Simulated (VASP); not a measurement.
# TiO2: relaxation of shape and atoms at fixed volume with PBE

TiO2:

```
Ti O
1.0
    -1.87079    1.87079    4.69908
     1.87079   -1.87079    4.69908
     1.87079    1.87079   -4.69908
Ti O
2 4
Direct
  0.00000 0.00000 0.00000
  0.75000 0.25000 0.50000
  0.20902 0.20902 0.00000
  0.95902 0.45902 0.50000
  0.54098 0.04098 0.50000
  0.79098 0.79098 0.00000
```

```json
{"Program": "VASP 6.6.1", "Task": "relaxation of shape and atoms at fixed volume", "Functional": "PBE", "Potentials or basis": "VASP PAW PBE potentials, release 64 (Ti_sv, O)", "Cutoff": "600 eV", "k mesh": "10 × 10 × 10", "Occupations": "gaussian, width 0.02 eV", "Spin": "no spin polarisation", "Dipole correction": "no", "Further INCAR settings": "ALGO = Normal; EDIFF = 1e-06; IBRION = 2; EDIFFG = -0.01; NSW = 50; ISIF = 4"}
```

| Quantity | Value |
| --- | --- |
| Energy gained by relaxing | 2.2 meV/atom |
| Ionic steps | 8 |
| Pressure after relaxing | 11.8 GPa |
| Band gap on the k mesh | 2.03 eV (least direct gap 2.47 eV) |

The path:
```csv
step,energy change (eV),largest force (eV/Å),pressure (GPa),volume (Å³)
1,0.0000,0.2096,13.76,65.78
2,-0.0045,0.0261,13.16,65.78
3,-0.0045,0.0156,13.12,65.78
4,-0.0089,0.0148,12.73,65.78
5,-0.0130,0.0129,11.87,65.78
6,-0.0130,0.0125,11.85,65.78
7,-0.0130,0.0137,11.75,65.78
8,-0.0131,0.0003,11.79,65.78
```

Final structure:
```
CELL_PARAMETERS angstrom
-1.88503 1.88503 4.62835
1.88503 -1.88503 4.62835
1.88503 1.88503 -4.62835
ATOMIC_POSITIONS crystal
Ti 0.00000 0.00000 0.00000
Ti 0.75000 0.25000 0.50000
O 0.21258 0.21258 0.00000
O 0.96258 0.46258 0.50000
O 0.53742 0.03742 0.50000
O 0.78742 0.78742 0.00000
```

Levels at points of the mesh, in eV from the valence-band top:
```csv
k point,band 21,band 22,band 23,band 24,band 25,band 26,band 27,band 28
"(0.00, 0.00, 0.00)",-0.74,-0.74,-0.58,-0.58,2.03,2.88,3.83,3.83
"(0.50, 0.00, 0.00)",-2.06,-1.07,-0.91,-0.66,3.25,3.46,3.64,3.81
"(0.50, 0.50, 0.00)",-2.25,-2.25,0.00,0.00,3.50,3.50,3.96,3.96
"(0.50, 0.50, 0.50)",-1.36,-1.36,-0.21,-0.21,2.44,2.44,3.80,3.80
```

Run time: 25 min on 1 thread of Intel(R) Xeon(R) Platinum 8488C (Sapphire Rapids) (shared host), peak memory 0.43 GiB.

A k mesh can miss the band edges.
